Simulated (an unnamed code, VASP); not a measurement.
# Cl: VASP beside the unnamed code

```xyz
4
Lattice="3.1450 -2.2500 0.0000 3.1450 2.2500 0.0000 0.0000 0.0000 8.2100" Properties=species:S:1:pos:R:3 pbc="T T T"
Cl    3.1450    0.5850    3.2840
Cl    3.1450    1.6650    7.3890
Cl    3.1450   -0.5850    4.9260
Cl    3.1450   -1.6650    0.8210
```

Alike in both runs: task relaxation of cell and atoms; functional PBE; dispersion D3(BJ); k mesh 7 × 7 × 4; occupations fermi-dirac, width 0.05 eV; no spin polarisation.

|  | VASP | unnamed code |
| --- | --- | --- |
| version | VASP 6.6.1 | unnamed code |
| potentials or method | VASP PAW PBE potentials, release 64 (Cl) | unnamed-code PAW |
| plane-wave cutoff (eV) | 600 | 420 |
| valence electrons in the cell | 28 | 28 |

The unnamed code gave:

| Property | Result |
| --- | --- |
| gap on the k mesh at the Fermi level, each at its own relaxed structure (eV) | 2.20 |
| relaxed volume (Å³/atom) | 27.15 |
| relaxed length of the cell vector where the two differ most in proportion (Å) | 3.874 |

Question: Estimate VASP's values.

Answer: gap on the k mesh at the Fermi level, each at its own relaxed structure (eV): 2.35; relaxed volume (Å³/atom): 27.19; relaxed length of the cell vector where the two differ most in proportion (Å): 3.864.

Noted on the unnamed code's run: odd divisions of the mesh miss points on the zone boundary, where band edges often lie, so the gap on the mesh can be too wide; the plane-wave basis is chosen anew once the cell has moved, so the energies of steps on either side of that aren't comparable.

Cost of the runs:

|  | VASP | unnamed code |
| --- | --- | --- |
| wall time | not given | 27 s |
| run on | 1 core | 2 threads |
| processor | AMD EPYC 9R45 (Zen 5) | AMD EPYC 7R32 (Zen 2) |
| launch command | `mpirun -np 1 vasp_std > vasp.out` | `dft run input.yaml --threads 2 --pin off --max-ram 5632MiB --backend cpu --events-out ev --progress --plain --runs-dir out` |

Each run was timed once on a host shared with other jobs, which can slow it. The unnamed code's time covers its whole relaxation, of 12 steps. The unnamed code was a development build.
